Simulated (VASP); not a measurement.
## Li: single point with PBEsol

Crystal: Li.

```
Li
1.0
    -1.71769    1.71769    1.71769
     1.71769   -1.71769    1.71769
     1.71769    1.71769   -1.71769
Li
1
Direct
  0.00000 0.00000 0.00000
```

| Item | Value |
| --- | --- |
| Program | VASP 6.6.1 |
| Task | single point |
| Functional | PBEsol |
| Potentials or basis | VASP PAW PBE potentials, release 64 (Li_sv) |
| Cutoff | 650 eV |
| k mesh | 16 × 16 × 16 |
| Occupations | gaussian, width 0.05 eV |
| Spin | no spin polarisation |
| Dipole correction | no |
| k mesh for the DOS | 24 × 24 × 24 |
| Occupations for the DOS | tetrahedron |
| Further INCAR settings | ALGO = Normal; EDIFF = 1e-06; NBANDS = 8 |

```
Valence electrons inside the program's atomic spheres : Li 2.08
```

Levels at points of the mesh, in eV from the Fermi level:
| k point | band 1 | band 2 | band 3 | band 4 |
| --- | --- | --- | --- | --- |
| (0.00, 0.00, 0.00) | -45.93 | -3.58 | 14.61 | 14.61 |
| (0.50, 0.00, 0.00) | -45.91 | 0.22 | 3.24 | 10.35 |
| (0.50, 0.50, 0.50) | -45.90 | 5.50 | 5.50 | 5.50 |

It took 83 s on 1 thread of Intel(R) Xeon(R) Processor (Emerald Rapids) (shared host), peak memory 0.21 GiB.
